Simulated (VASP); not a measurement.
# TePb (Fm-3m) in VASP: further runs

Runs on TePb. Level: PBE. Tasks: single point.

Everything below comes from runs of VASP 6.6.1. Logs are shortened: lines on timing, memory, paths and dates and some standing lists are left out, and cuts for length are marked.

## Step 1: The cell of the first run

The structure is cubic, space group Fm-3m (No. 225). Conventional cell: a = 6.536 Å, b = 6.536 Å, c = 6.536 Å, α = 90.00°, β = 90.00°, γ = 90.00°. Pb (site symmetry m-3m) has 6 Te at 3.27 Å within 4.3 Å. Within 4.3 Å of Te (site symmetry m-3m) lie 6 Pb at 3.27 Å.

## Step 2: Single point, PBE

Contents of INCAR:

```
SYSTEM = TePb
PREC = Accurate
ENCUT = 500
EDIFF = 1E-6
ISMEAR = 0
SIGMA = 0.01
LREAL = .False.
LASPH = .True.
NELM = 120
ALGO = Normal
ISIF = 2
LWAVE = .False.
LCHARG = .True.
GGA = PE
LELF = .True.
LVHAR = .True.
NBANDS = 17
GGA_COMPAT = .False.
```

Contents of KPOINTS:

```
regular mesh
0
Gamma
  4 4 4
  0 0 0
```

Contents of POSCAR:

```
TePb
1.0
    0.0000000000      3.2678368520      3.2678368520
    3.2678368520      0.0000000000      3.2678368520
    3.2678368520      3.2678368520      0.0000000000
Pb Te
1 1
Direct
    0.0000000000      0.0000000000      0.0000000000
    0.5000000000      0.5000000000      0.5000000000
```

Potentials or basis: VASP PAW PBE potentials, release 64 (Pb_d, Te).

The run is started by

```
$ cat potpaw_PBE.64/Pb_d/POTCAR potpaw_PBE.64/Te/POTCAR > POTCAR
$ mpirun -np 1 vasp_std > vasp.out
```

OUTCAR:

```text
SYSTEM = TePb
   PREC = Accurate
   ENCUT = 500
   EDIFF = 1E-6
   ISMEAR = 0
   LREAL = .False.
   LASPH = .True.
   NELM = 120
   ISIF = 2
   GGA = PE

 ion  position               nearest neighbor table
   1  0.000  0.000  0.000-   2 3.27   2 3.27   2 3.27   2 3.27   2 3.27   2 3.27
   2  0.500  0.500  0.500-   1 3.27   1 3.27   1 3.27   1 3.27   1 3.27   1 3.27

  LATTYP: Found a face centered cubic cell.
 ALAT       =     6.5356737040

  Lattice vectors:

 A1 = (   0.0000000000,   3.2678368520,   3.2678368520)
 A2 = (   3.2678368520,   0.0000000000,   3.2678368520)
 A3 = (   3.2678368520,   3.2678368520,   0.0000000000)

Analysis of symmetry for initial positions (statically):
=====================================================================
 Subroutine PRICEL returns:
 Original cell was already a primitive cell.

 Routine SETGRP: Setting up the symmetry group for a
 face centered cubic supercell.

 Subroutine GETGRP returns: Found 48 space group operations
 (whereof 48 operations were pure point group operations)
 out of a pool of 48 trial point group operations.

The static configuration has the point symmetry O_h .

Analysis of symmetry for dynamics (positions and initial velocities):
=====================================================================
 Subroutine PRICEL returns:
 Original cell was already a primitive cell.

 Routine SETGRP: Setting up the symmetry group for a
 face centered cubic supercell.

 Subroutine GETGRP returns: Found 48 space group operations
 (whereof 48 operations were pure point group operations)
 out of a pool of 48 trial point group operations.

The dynamic configuration has the point symmetry O_h .

 Subroutine INISYM returns: Found 48 space group operations
 (whereof 48 operations are pure point group operations),
 and found     1 'primitive' translations

----------------------------------------------------------------------------------------

                                     Primitive cell

  volume of cell :      69.7929

  direct lattice vectors                    reciprocal lattice vectors
     0.000000000  3.267836852  3.267836852    -0.153006415  0.153006415  0.153006415
     3.267836852  0.000000000  3.267836852     0.153006415 -0.153006415  0.153006415
     3.267836852  3.267836852  0.000000000     0.153006415  0.153006415 -0.153006415

  length of vectors
     4.621419196  4.621419196  4.621419196     0.265014884  0.265014884  0.265014884

  position of ions in fractional coordinates (direct lattice)
     0.000000000  0.000000000  0.000000000
     0.500000000  0.500000000  0.500000000

  ion indices of the primitive-cell ions
   primitive index   ion index
                 1           1
                 2           2

----------------------------------------------------------------------------------------

 KPOINTS: regular mesh

Automatic generation of k-mesh.
 Grid dimensions read from file:
 generate k-points for:    4    4    4

 Generating k-lattice:

  Cartesian coordinates                     Fractional coordinates (reciprocal lattice)
    -0.038251604  0.038251604  0.038251604     0.250000000  0.000000000  0.000000000
     0.038251604 -0.038251604  0.038251604     0.000000000  0.250000000  0.000000000
     0.038251604  0.038251604 -0.038251604     0.000000000  0.000000000  0.250000000

  Length of vectors
     0.066253721  0.066253721  0.066253721

  Shift w.r.t. Gamma in fractional coordinates (k-lattice)
     0.000000000  0.000000000  0.000000000

 Subroutine IBZKPT returns following result:
 ===========================================

 Found      8 irreducible k-points:

 Following reciprocal coordinates:
            Coordinates               Weight
  0.000000  0.000000  0.000000      1.000000
  0.250000  0.000000  0.000000      8.000000
  0.500000  0.000000  0.000000      4.000000
  0.250000  0.250000  0.000000      6.000000
  0.500000  0.250000  0.000000     24.000000
 -0.250000  0.250000  0.000000     12.000000
  0.500000  0.500000  0.000000      3.000000
 -0.250000  0.500000  0.250000      6.000000
   k-points           NKPTS =      8   k-points in BZ     NKDIM =      8   number of bands    NBANDS=     17
   number of dos      NEDOS =    301   number of ions     NIONS =      2
   total plane-waves  NPLWV =  46656
   dimension x,y,z NGX =    36 NGY =   36 NGZ =   36
   dimension x,y,z NGXF=    72 NGYF=   72 NGZF=   72
   ions per type =               1   1
   NGX,Y,Z   is equivalent  to a cutoff of  12.95, 12.95, 12.95 a.u.
   NGXF,Y,Z  is equivalent  to a cutoff of  25.90, 25.90, 25.90 a.u.
 SYSTEM =  TePb
   PREC   = accura    normal or accurate (medium, high low for compatibility)
   ISTART =      0    job   : 0-new  1-cont  2-samecut
   ICHARG =      2    charge: 1-file 2-atom 10-const
   ISPIN  =      1    spin polarized calculation?
   LNONCOLLINEAR =      F non collinear calculations
   LSORBIT =      F    spin-orbit coupling
   LASPH  =      T    aspherical Exc in radial PAW
   ENCUT  =  500.0 eV  36.75 Ry    6.06 a.u.   8.43  8.43  8.43*2*pi/ulx,y,z
   NELM   =    120;   NELMIN=  2; NELMDL= -5     # of ELM steps
   EDIFF  = 0.1E-05   stopping-criterion for ELM
   LREAL  =      F    real-space projection
   EDIFFG = 0.1E-04   stopping-criterion for IOM
   NSW    =      0    number of steps for IOM
   IBRION =     -1    ionic relax: 0-MD 1-quasi-New 2-CG
   NFREE  =      0    steps in history (QN), initial steepest desc. (CG)
   ISIF   =      2    stress and relaxation
   ISYM   =      2    0-nonsym 1-usesym 2-fastsym
   POTIM  = 0.5000    time-step for ionic-motion
   TEBEG  =    0.0;   TEEND  =   0.0 temperature during run
   PSTRESS=    0.0 pullay stress
   NELECT =      20.0000    total number of electrons
   NUPDOWN=      -1.0000    fix difference up-down
   EMIN   =  10.00;   EMAX   =-10.00  energy-range for DOS
   EFERMI =   0.00;   METHOD = LEGACY
   ISMEAR =     0;   SIGMA  =   0.01  broadening in eV -4-tet -1-fermi 0-gaus
   EFERMI_NEDOS =   21; number of points for ismear=-14 and -15
   IALGO  =     38    algorithm
   IMIX   =      4    mixing-type and parameters
     AMIX     =   0.40;   BMIX     =  1.00
     AMIX_MAG =   1.60;   BMIX_MAG =  1.00
  volume/ion in A,a.u.               =      34.90       235.49
  Fermi-wavevector in a.u.,A,eV,Ry     =   1.079314  2.039608 15.849680  1.164919
  Thomas-Fermi vector in A             =   2.215276
   LORBIT       =      0    0 simple, 1 ext, 2 COOP (PROOUT), +10 PAW based schemes
   GGA     = PE    functional components
   LHFCALC =     F    Hartree Fock is set to
   AEXX    =    0.0000 exact exchange contribution
   IVDW    =     0    specifies the selected vdW correction
   LEPSILON=     F    determine dielectric tensor
   LRPA    =     F    only Hartree local field effects (RPA)
 non-spin polarized calculation
 Gauss-broadening in eV      SIGMA  =   0.01
  energy-cutoff  :      500.00
  volume of cell :       69.79
 maximum number of plane-waves:      1807
 NGX is ok and might be reduce to    36
   NGX = 17   NGY = 17   NGZ = 17

 number of electron      20.0000002 magnetization

 Free energy of the ion-electron system (eV)
  ---------------------------------------------------
  ext. energy  EPLUGINS =         0.00000000
  ---------------------------------------------------
  free energy    TOTEN  =        -7.51356387 eV

  energy without entropy =       -7.51356387  energy(sigma->0) =       -7.51356387

 E-fermi :   5.2851     XC(G=0):  -9.1513

 val. band max:        5.1837613814   @ k =   0.5000   0.0000   0.0000
 cond. band min:       5.9868265268   @ k =   0.5000   0.0000   0.0000
 fundamental gap:      0.8030651453
 Fermi energy:         5.2851397337

 k-point     1 :       0.0000    0.0000    0.0000
  band No.  band energies     occupation
      1     -11.4849      2.00000
      2     -11.4849      2.00000
      3     -11.4779      2.00000
      4     -11.4779      2.00000
      5     -11.4779      2.00000
      6      -6.5522      2.00000
[... 9 lines left out ...]
     16      11.0641      0.00000
     17      12.6509      0.00000

 k-point     2 :       0.2500    0.0000    0.0000
  band No.  band energies     occupation
      1     -11.4908      2.00000
      2     -11.4908      2.00000
      3     -11.4766      2.00000
      4     -11.4706      2.00000
      5     -11.4706      2.00000
      6      -6.0589      2.00000
[... 9 lines left out ...]
     16      12.1281      0.00000
     17      15.3361      0.00000

 k-point     3 :       0.5000    0.0000    0.0000
  band No.  band energies     occupation
      1     -11.4974      2.00000
      2     -11.4974      2.00000
      3     -11.4755      2.00000
      4     -11.4627      2.00000
      5     -11.4627      2.00000
      6      -5.2045      2.00000
[... 9 lines left out ...]
     16      14.4427      0.00000
     17      14.4427      0.00000

 k-point     4 :       0.2500    0.2500    0.0000
  band No.  band energies     occupation
      1     -11.5061      2.00000
      2     -11.4820      2.00000
      3     -11.4800      2.00000
      4     -11.4670      2.00000
      5     -11.4670      2.00000
      6      -5.9071      2.00000
[... 9 lines left out ...]
     16      13.6161      0.00000
     17      13.6166      0.00000

 k-point     5 :       0.5000    0.2500    0.0000
  band No.  band energies     occupation
      1     -11.5157      2.00000
      2     -11.4856      2.00000
      3     -11.4778      2.00000
      4     -11.4634      2.00000
      5     -11.4598      2.00000
      6      -5.1192      2.00000
[... 9 lines left out ...]
     16      14.8564      0.00000
     17      15.5959      0.00000

 k-point     6 :      -0.2500    0.2500    0.0000
  band No.  band energies     occupation
      1     -11.5008      2.00000
      2     -11.4936      2.00000
      3     -11.4720      2.00000
      4     -11.4671      2.00000
      5     -11.4662      2.00000
      6      -5.3736      2.00000
[... 9 lines left out ...]
     16      13.7489      0.00000
     17      14.5319      0.00000

 k-point     7 :       0.5000    0.5000    0.0000
  band No.  band energies     occupation
      1     -11.5362      2.00000
      2     -11.4862      2.00000
      3     -11.4751      2.00000
      4     -11.4554      2.00000
      5     -11.4554      2.00000
      6      -4.9896      2.00000
[... 9 lines left out ...]
     16      15.9074      0.00000
     17      16.1647      0.00000

 k-point     8 :      -0.2500    0.5000    0.2500
  band No.  band energies     occupation
      1     -11.5210      2.00000
      2     -11.4859      2.00000
      3     -11.4713      2.00000
      4     -11.4713      2.00000
      5     -11.4554      2.00000
      6      -4.8419      2.00000
[... 9 lines left out ...]
     16      16.0913      0.00000
     17      16.1541      0.00000

------------------------ aborting loop because EDIFF is reached ----------------------------------------

  FORCE on cell =-STRESS in cart. coord.  units (eV):
  Direction    XX          YY          ZZ          XY          YZ          ZX
  --------------------------------------------------------------------------------------
  -------------------------------------------------------------------------------------
  Total        0.2466091      0.2466091      0.2466091     -0.0000000     -0.0000000      0.0000000
  in kB        5.6612014      5.6612014      5.6612014     -0.0000000     -0.0000000      0.0000000
  external PRESSURE =       5.6612014 kB  Pullay stress =       0.0000000 kB

 VOLUME and BASIS-vectors are now :
 -----------------------------------------------------------------------------
  energy-cutoff  :      500.00
  volume of cell :       69.79
      direct lattice vectors                 reciprocal lattice vectors
     0.000000000  3.267836852  3.267836852    -0.153006415  0.153006415  0.153006415
     3.267836852  0.000000000  3.267836852     0.153006415 -0.153006415  0.153006415
     3.267836852  3.267836852  0.000000000     0.153006415  0.153006415 -0.153006415

 POSITION                                       TOTAL-FORCE (eV/Angst)
 -----------------------------------------------------------------------------------
      0.00000      0.00000      0.00000         0.000000      0.000000      0.000000
      3.26784      3.26784      3.26784         0.000000      0.000000     -0.000000
 -----------------------------------------------------------------------------------
    total drift:                               -0.000000      0.000000      0.000000

  FREE ENERGIE OF THE ION-ELECTRON SYSTEM (eV)
  ---------------------------------------------------
  free  energy   TOTEN  =        -7.5135638682 eV

  energy  without entropy=       -7.5135638682  energy(sigma->0) =       -7.51356387
```

It took 25 s on 1 thread of Intel Xeon 8259CL, shared host; peak memory 0.2 GiB.

Results:

* Free energy: -7.5136 eV
* Pressure: 0.6 GPa
* Band gap on the k mesh: 0.80 eV, direct

Caveat: spin-orbit coupling is left out, which moves the levels of the heavy elements.

## Step 3: Single point, PBE

Contents of INCAR:

```
ALGO = Normal
EDIFF = 1E-6
ENCUT = 500
GGA = PE
GGA_COMPAT = F
ISIF = 2
ISMEAR = 0
LASPH = T
LCHARG = F
LREAL = F
LWAVE = F
NBANDS = 17
NELM = 120
PREC = Accurate
SIGMA = 0.01
```

Contents of KPOINTS:

```
k-points
0
Gamma
  4 4 4
```

POSCAR is that of step 2.

Potentials or basis: VASP PAW PBE potentials, release 64 (Pb_d, Te).

The run is started by

```
$ cat potpaw_PBE.64/Pb_d/POTCAR potpaw_PBE.64/Te/POTCAR > POTCAR
$ mpirun -np 1 vasp_std > vasp.out
```

Run time: 25 s. Hardware: 1 thread of Intel Xeon 8259CL, shared host; peak memory 0.2 GiB.

It converged, with:

| Item | Value |
| --- | --- |
| Free energy | -7.5136 eV |
| Pressure | 0.6 GPa |
| Band gap on the k mesh | 0.80 eV, direct |

Levels at points of the mesh, in eV from the valence-band top:
| k point | band 6 | band 7 | band 8 | band 9 | band 10 | band 11 | band 12 | band 13 | band 14 | band 15 |
| --- | --- | --- | --- | --- | --- | --- | --- | --- | --- | --- |
| (0.00, 0.00, 0.00) | -11.74 | -5.68 | -1.21 | -1.21 | -1.21 | 4.04 | 4.04 | 4.04 | 5.88 | 5.88 |
| (0.50, 0.00, 0.00) | -10.39 | -8.41 | -0.78 | -0.78 | 0.00 | 0.80 | 1.36 | 1.36 | 8.35 | 9.17 |
| (0.50, 0.50, 0.00) | -10.17 | -7.24 | -4.23 | -2.60 | -2.60 | 3.44 | 5.36 | 5.36 | 6.52 | 10.03 |

Caveat: spin-orbit coupling is left out, which moves the levels of the heavy elements. A k mesh can miss the band edges.
